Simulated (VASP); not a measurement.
Here is a VASP 6.6.1 calculation.

Contents of INCAR:

```
SYSTEM = BN
PREC = Accurate
ENCUT = 520
EDIFF = 1E-6
ISMEAR = 0
SIGMA = 0.05
LREAL = .FALSE.
LASPH = .TRUE.
NELM = 150
ALGO = Normal
ISIF = 2
LWAVE = .FALSE.
LCHARG = .FALSE.
ISPIN = 2
MAGMOM = 0.5 0.5
LORBIT = 11
GGA = PE
NBANDS = 15
```

Contents of KPOINTS:

```
Automatic mesh
0
G
  1 1 23
  0 0 0
```

POSCAR

```
BN
1.0
    9.0000000000      0.0000000000      0.0000000000
    0.0000000000      9.3000000000      0.0000000000
    0.0000000000      0.0000000000      2.6226038179
B N
1 1
Direct
    0.5000000000      0.5000000000      0.0000000000
    0.5000000000      0.5000000000      0.5000000000
```

Potentials or basis: VASP PAW PBE potentials, release 64 (B, N).

Run with:

```console
$ cat potpaw_PBE.64/B/POTCAR potpaw_PBE.64/N/POTCAR > POTCAR
$ mpirun -np 1 vasp_std > vasp.out
```

Problem. Predict the net moment.

Solution. 0.00 μB per cell.

Problem. What does it give for the band gap on the k mesh?

Solution. 4.04 eV.

The PBE single point behind this (2 atoms in its input) took 2 min of wall time on one MPI rank of Intel Xeon Platinum 8259CL (Skylake/Cascade Lake). The host was shared, so the time is rough.
